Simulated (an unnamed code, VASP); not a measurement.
Pt in VASP and in the unnamed code

POSCAR

```
Pt
1.0
    0.0000000000      2.0068475000      1.9089525000
    2.0068475000      0.0000000000      1.9089525000
    2.0068475000      2.0068475000      0.0000000000
Pt
1
Direct
    0.0000000000      0.0000000000      0.0000000000
```

The input INCAR.step1:

```
SYSTEM = Pt
  PREC = Accurate
  ENCUT = 520
  ISMEAR = 0
  SIGMA = 0.15
  LREAL = .False.
  LASPH = .True.
  NELM = 60
  NBANDS = 11
  GGA = PE
  ALGO = Normal
  EDIFF = 1E-4
  LWAVE = .True.
  LCHARG = .False.
```

File INCAR.step2:

```
SYSTEM = Pt
  PREC = Accurate
  ENCUT = 520
  EDIFF = 1E-6
  ISMEAR = 0
  SIGMA = 0.15
  LREAL = .False.
  LASPH = .True.
  NELM = 60
  ALGO = Normal
  ISIF = 2
  LWAVE = .False.
  LCHARG = .False.
  METAGGA = R2SCAN
  LMIXTAU = .True.
  NBANDS = 11
  ISTART = 1
```

Contents of KPOINTS:

```
regular mesh
0
Gamma
  20 20 20
  0 0 0
```

Input for the unnamed code:

```yaml
crystal:
  lattice:
    - [0.0, 2.0068475, 1.9089525]
    - [2.0068475, 0.0, 1.9089525]
    - [2.0068475, 2.0068475, 0.0]
  atoms:
    - { symbol: Pt, position: [0.0, 0.0, 0.0] }
basis:
  ecutwfc: 500
kpoints:
  mp_grid: { grid: [20, 20, 20] }
hamiltonian:
  xc: r2scan
scf:
  occupations: { method: gaussian, width: 0.15 }
output:
  forces: true
  stress: true
  eigenvalues: true
```

Change from the starting cell: strain +0.025 along x and y, -0.025 along z, atoms carried along.

Alike in both runs: task single point; functional r2SCAN; k mesh 20 × 20 × 20; occupations gaussian, width 0.15 eV; no spin polarisation.

```csv
,VASP,unnamed code
version,VASP 6.6.1,unnamed code
potentials or method,"VASP PAW PBE potentials, release 64 (Pt)","scalar-relativistic, plane waves, PAW"
plane-wave cutoff (eV),520,500
valence electrons in the cell,10,18
```

```csv
,VASP,unnamed code,unnamed code less VASP
gap on the k mesh at the Fermi level (eV),none,none,-
pressure (GPa),-0.5,-1.2,-0.68
"traceless stress, the component that is largest in VASP (GPa)",2.12,2.08,-0.036
```

VASP's potentials were made for PBE, not for r2SCAN. A gap of «none» marks a metal or a gap that the smearing closes. With one functional, cell and mesh, what is left measures potentials, basis and numerics. VASP's potentials hold 10 valence electrons a cell and the unnamed code's 18, so a difference there can come from the potentials and not from the codes.

Spin-orbit coupling is off throughout.

How long it took:

|  | VASP | unnamed code |
| --- | --- | --- |
| wall time | not given | 14 s |
| run on | 1 core | 1 thread |
| processor | Intel Xeon Platinum 8488C (Sapphire Rapids) | Intel Xeon Platinum 8259CL (Skylake/Cascade Lake) |
| launch command | `mpirun -np 1 vasp_std > vasp.out` | `dft run input.yaml --threads 1 --pin off --max-ram 2560MiB --backend cpu --events-out ev --progress --plain --runs-dir out` |

Each run was timed once on a shared host, so it is rough. A time includes anything else that the run computed. The unnamed code was a development build.
